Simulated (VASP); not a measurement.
# GeCl2 in VASP: single point with PBE+D3(BJ)

Aim: the single point of GeCl2 with PBE+D3(BJ).

All numbers are computed with VASP 6.6.1; they aren't measurements. Logs are shortened: lines on timing, memory, paths and dates and some standing lists are left out, and cuts for length are marked.

## Step 1: The cell of the first run

The cell holds a slab with vacuum, 3 atoms: a = 3.032 Å, b = 3.032 Å, c = 19.572 Å, α = 90.00°, β = 90.00°, γ = 120.00°.

## Step 2: Single point, PBE+D3(BJ)

INCAR reads:

```
ALGO     = Normal         # electronic algorithm
DIPOL    = 0.5 0.5 0.500
EDIFF    = 1E-6           # SCF threshold, eV
ENCUT    = 410            # plane-wave cutoff, eV
GGA      = PE             # functional
GGA_COMPAT= False        
IDIPOL   = 3            
ISIF     = 2              # what is computed and relaxed
ISMEAR   = 0              # smearing method
IVDW     = 12             # dispersion correction
LASPH    = True           # aspherical terms in the spheres
LCHARG   = False          # write CHGCAR
LDIPOL   = True         
LREAL    = False          # projectors in reciprocal space
LWAVE    = False          # write WAVECAR
NBANDS   = 21             # bands
NELM     = 120            # most SCF steps
NELMDL   = -8           
PREC     = Accurate       # precision mode
SIGMA    = 0.05           # smearing width, eV
```

KPOINTS reads:

```
k-points
0
Gamma
  12 12 1
```

POSCAR reads:

```
GeCl2
1.0
    3.0324192000      0.0000000000      0.0000000000
   -1.5162096000      2.6261520600      0.0000000000
    0.0000000000      0.0000000000     19.5719796922
Ge Cl
1 2
Direct
    0.0000000000      0.0000000000      0.5000000000
    0.3333333300      0.6666666700      0.5657056601
    0.6666666700      0.3333333300      0.4342943399
```

Potentials or basis: VASP PAW PBE potentials, release 64 (Ge_d, Cl).

The run is started by

```console
$ cat potpaw_PBE.64/Ge_d/POTCAR potpaw_PBE.64/Cl/POTCAR > POTCAR
$ mpirun -np 1 vasp_std > vasp.out
```

OUTCAR:

```text
EDIFF = 1E-6
   ENCUT = 410
   GGA = PE
   ISIF = 2
   ISMEAR = 0
   IVDW = 12
   LASPH = True
   LREAL = False
   NELM = 120
   NELMDL = -8
   PREC = Accurate
 IVDW          = 12

 ion  position               nearest neighbor table
   1  0.000  0.000  0.500-   2 2.17   3 2.17   2 2.17   3 2.17   3 2.17   2 2.17
   2  0.333  0.667  0.566-   1 2.17   1 2.17   1 2.17
   3  0.667  0.333  0.434-   1 2.17   1 2.17   1 2.17

  LATTYP: Found a hexagonal cell.
 ALAT       =     3.0324192000
 C/A-ratio  =     6.4542460660

  Lattice vectors:

 A1 = (   3.0324192000,   0.0000000000,   0.0000000000)
 A2 = (  -1.5162096000,   2.6261520600,   0.0000000000)
 A3 = (   0.0000000000,   0.0000000000,  19.5719796922)

Analysis of symmetry for initial positions (statically):
=====================================================================
 Subroutine PRICEL returns:
 Original cell was already a primitive cell.

 Routine SETGRP: Setting up the symmetry group for a
 hexagonal supercell.

 Subroutine GETGRP returns: Found 12 space group operations
 (whereof 12 operations were pure point group operations)
 out of a pool of 24 trial point group operations.

The static configuration has the point symmetry D_3d.

Analysis of symmetry for dynamics (positions and initial velocities):
=====================================================================
 Subroutine PRICEL returns:
 Original cell was already a primitive cell.

 Routine SETGRP: Setting up the symmetry group for a
 hexagonal supercell.

 Subroutine GETGRP returns: Found 12 space group operations
 (whereof 12 operations were pure point group operations)
 out of a pool of 24 trial point group operations.

The dynamic configuration has the point symmetry D_3d.

 Subroutine INISYM returns: Found 12 space group operations
 (whereof 12 operations are pure point group operations),
 and found     1 'primitive' translations

----------------------------------------------------------------------------------------

                                     Primitive cell

  volume of cell :     155.8633

  direct lattice vectors                    reciprocal lattice vectors
     3.032419200  0.000000000  0.000000000     0.329769710  0.190392631  0.000000000
    -1.516209600  2.626152060  0.000000000     0.000000000  0.380785262  0.000000000
     0.000000000  0.000000000 19.571979692     0.000000000  0.000000000  0.051093452

  length of vectors
     3.032419200  3.032419198 19.571979692     0.380785262  0.380785262  0.051093452

  position of ions in fractional coordinates (direct lattice)
     0.000000000  0.000000000  0.500000000
     0.333333330  0.666666670  0.565705660
     0.666666670  0.333333330  0.434294340

  ion indices of the primitive-cell ions
   primitive index   ion index
                 1           1
                 2           2
                 3           3

----------------------------------------------------------------------------------------

 KPOINTS: k-points

Automatic generation of k-mesh.
 Grid dimensions read from file:
 generate k-points for:   12   12    1

 Generating k-lattice:

  Cartesian coordinates                     Fractional coordinates (reciprocal lattice)
     0.027480809  0.015866053  0.000000000     0.083333333 -0.000000000  0.000000000
     0.000000000  0.031732105  0.000000000     0.000000000  0.083333333  0.000000000
     0.000000000  0.000000000  0.051093452     0.000000000  0.000000000  1.000000000

  Length of vectors
     0.031732105  0.031732105  0.051093452

  Shift w.r.t. Gamma in fractional coordinates (k-lattice)
     0.000000000  0.000000000  0.000000000

 Subroutine IBZKPT returns following result:
 ===========================================

 Found     19 irreducible k-points:

 Following reciprocal coordinates:
            Coordinates               Weight
  0.000000  0.000000  0.000000      1.000000
  0.083333 -0.000000  0.000000      6.000000
  0.166667  0.000000  0.000000      6.000000
  0.250000  0.000000  0.000000      6.000000
  0.333333  0.000000  0.000000      6.000000
  0.416667  0.000000  0.000000      6.000000
[... 11 lines left out ...]
  0.333333  0.250000  0.000000     12.000000
  0.333333  0.333333  0.000000      2.000000
   k-points           NKPTS =     19   k-points in BZ     NKDIM =     19   number of bands    NBANDS=     21
   number of dos      NEDOS =    301   number of ions     NIONS =      3
   total plane-waves  NPLWV =  56000
   dimension x,y,z NGX =    20 NGY =   20 NGZ =  140
   dimension x,y,z NGXF=    40 NGYF=   40 NGZF=  280
   ions per type =               1   2
   NGX,Y,Z   is equivalent  to a cutoff of  10.96, 10.96, 11.89 a.u.
   NGXF,Y,Z  is equivalent  to a cutoff of  21.93, 21.93, 23.78 a.u.
 SYSTEM =  unknown system
   PREC   = accura    normal or accurate (medium, high low for compatibility)
   ISTART =      0    job   : 0-new  1-cont  2-samecut
   ICHARG =      2    charge: 1-file 2-atom 10-const
   ISPIN  =      1    spin polarized calculation?
   LNONCOLLINEAR =      F non collinear calculations
   LSORBIT =      F    spin-orbit coupling
   LASPH  =      T    aspherical Exc in radial PAW
   ENCUT  =  410.0 eV  30.13 Ry    5.49 a.u.   5.01  5.01 32.31*2*pi/ulx,y,z
   NELM   =    120;   NELMIN=  2; NELMDL= -8     # of ELM steps
   EDIFF  = 0.1E-05   stopping-criterion for ELM
   LREAL  =      F    real-space projection
   EDIFFG = 0.1E-04   stopping-criterion for IOM
   NSW    =      0    number of steps for IOM
   IBRION =     -1    ionic relax: 0-MD 1-quasi-New 2-CG
   NFREE  =      0    steps in history (QN), initial steepest desc. (CG)
   ISIF   =      2    stress and relaxation
   ISYM   =      2    0-nonsym 1-usesym 2-fastsym
   POTIM  = 0.5000    time-step for ionic-motion
   TEBEG  =    0.0;   TEEND  =   0.0 temperature during run
   PSTRESS=    0.0 pullay stress
   NELECT =      28.0000    total number of electrons
   NUPDOWN=      -1.0000    fix difference up-down
   EMIN   =  10.00;   EMAX   =-10.00  energy-range for DOS
   EFERMI =   0.00;   METHOD = LEGACY
   ISMEAR =     0;   SIGMA  =   0.05  broadening in eV -4-tet -1-fermi 0-gaus
   EFERMI_NEDOS =   21; number of points for ismear=-14 and -15
   IALGO  =     38    algorithm
   IMIX   =      4    mixing-type and parameters
     AMIX     =   0.40;   BMIX     =  1.00
     AMIX_MAG =   1.60;   BMIX_MAG =  1.00
  volume/ion in A,a.u.               =      51.95       350.61
  Fermi-wavevector in a.u.,A,eV,Ry     =   0.923732  1.745601 11.609603  0.853282
  Thomas-Fermi vector in A             =   2.049401
   LORBIT       =      0    0 simple, 1 ext, 2 COOP (PROOUT), +10 PAW based schemes
   GGA     = PE    functional components
   LHFCALC =     F    Hartree Fock is set to
   AEXX    =    0.0000 exact exchange contribution
   IVDW    =    12    specifies the selected vdW correction
   LEPSILON=     F    determine dielectric tensor
   LRPA    =     F    only Hartree local field effects (RPA)
 non-spin polarized calculation
 Gauss-broadening in eV      SIGMA  =   0.05
  energy-cutoff  :      410.00
  volume of cell :      155.86
 maximum number of plane-waves:      2981
 NGX is ok and might be reduce to    20
   NGX =  9   NGY =  9   NGZ = 65

 dipolmoment           0.000000      0.000000      0.000000 electrons x Angstroem

 number of electron      28.0000025 magnetization

 dipolmoment           0.000000      0.000000     -0.000000 electrons x Angstroem

 Free energy of the ion-electron system (eV)
  ---------------------------------------------------
  ext. energy  EPLUGINS =         0.00000000
  ---------------------------------------------------
  free energy    TOTEN  =        -3.66044509 eV

  energy without entropy =       -3.66044509  energy(sigma->0) =       -3.66044509

 E-fermi :   1.7752     XC(G=0):  -3.8568

 val. band max:        1.4680064966   @ k =   0.0833   0.0833   0.0000
 cond. band min:       2.1716114943   @ k =   0.0000   0.0000   0.0000
 fundamental gap:      0.7036049977
 Fermi energy:         1.7752419664

 k-point     1 :       0.0000    0.0000    0.0000
  band No.  band energies     occupation
      1     -25.4035      2.00000
      2     -25.4035      2.00000
      3     -25.3429      2.00000
      4     -25.2843      2.00000
      5     -25.2843      2.00000
      6     -21.9145      2.00000
[... 13 lines left out ...]
     20       4.0617      0.00000
     21       4.9705      0.00000

 k-point     2 :       0.0833   -0.0000    0.0000
  band No.  band energies     occupation
      1     -25.4174      2.00000
      2     -25.3986      2.00000
      3     -25.3373      2.00000
      4     -25.2895      2.00000
      5     -25.2831      2.00000
      6     -21.8004      2.00000
[... 13 lines left out ...]
     20       4.4010      0.00000
     21       5.0838      0.00000

 k-point     3 :       0.1667    0.0000    0.0000
  band No.  band energies     occupation
      1     -25.4575      2.00000
      2     -25.3865      2.00000
      3     -25.3237      2.00000
      4     -25.2988      2.00000
      5     -25.2778      2.00000
      6     -21.4616      2.00000
[... 13 lines left out ...]
     20       4.9127      0.00000
     21       5.5203      0.00000
[... 337 lines left out ...]
 k-point    18 :       0.3333    0.2500    0.0000
  band No.  band energies     occupation
      1     -25.5479      2.00000
      2     -25.4556      2.00000
      3     -25.3067      2.00000
      4     -25.2691      2.00000
      5     -25.2506      2.00000
      6     -18.6291      2.00000
[... 13 lines left out ...]
     20       7.8925      0.00000
     21       8.4239      0.00000

 k-point    19 :       0.3333    0.3333    0.0000
  band No.  band energies     occupation
      1     -25.5047      2.00000
      2     -25.5047      2.00000
      3     -25.2835      2.00000
      4     -25.2835      2.00000
      5     -25.2577      2.00000
      6     -18.1961      2.00000
[... 13 lines left out ...]
     20       8.0150      0.00000
     21       8.2132      0.00000

------------------------ aborting loop because EDIFF is reached ----------------------------------------

 vacuum level on the upper side and lower side of the slab       (xc-potential included)        -0.268        -0.268

 Edisp (eV)   -0.78115

 E8    (eV) :    -0.3166

  FORCE on cell =-STRESS in cart. coord.  units (eV):
  Direction    XX          YY          ZZ          XY          YZ          ZX
  --------------------------------------------------------------------------------------
  -------------------------------------------------------------------------------------
  Total      25.49977    25.49977    19.32907     0.00000     0.00000     0.00000
  in kB     262.12172   262.12172   198.69077     0.00000     0.00000     0.00000
  external pressure =      240.98 kB  Pullay stress =        0.00 kB

 VOLUME and BASIS-vectors are now :
 -----------------------------------------------------------------------------
  energy-cutoff  :      410.00
  volume of cell :      155.86
      direct lattice vectors                 reciprocal lattice vectors
     3.032419200  0.000000000  0.000000000     0.329769710  0.190392631  0.000000000
    -1.516209600  2.626152060  0.000000000     0.000000000  0.380785262  0.000000000
     0.000000000  0.000000000 19.571979692     0.000000000  0.000000000  0.051093452

 POSITION                                       TOTAL-FORCE (eV/Angst)
 -----------------------------------------------------------------------------------
      0.00000      0.00000      9.78599        -0.000000      0.000000      0.000000
     -0.00000      1.75077     11.07198        -0.000000      0.000000      7.553212
      1.51621      0.87538      8.50000         0.000000     -0.000000     -7.553212
 -----------------------------------------------------------------------------------
    total drift:                                0.000000      0.000000      0.000000

  FREE ENERGIE OF THE ION-ELECTRON SYSTEM (eV)
  ---------------------------------------------------
  free  energy   TOTEN  =        -4.4415964703 eV

  energy  without entropy=       -4.4415964703  energy(sigma->0) =       -4.44159647

 vacuum level on the upper side and lower side of the slab         3.621         3.621
```

It took 89 s on 1 thread of Intel Xeon 8481C, shared host; peak memory 0.24 GiB.

Results:

* Free energy: -4.4416 eV
* Largest force: 7.553 eV/Å
* Band gap on the k mesh: 0.70 eV (least direct gap 1.08 eV)
* Dispersion energy per atom: -0.260 eV

Forces on the atoms (eV/Å):
```
Ge   0.000  0.000  0.000
Cl   0.000  0.000  7.553
Cl   0.000  0.000 -7.553
```
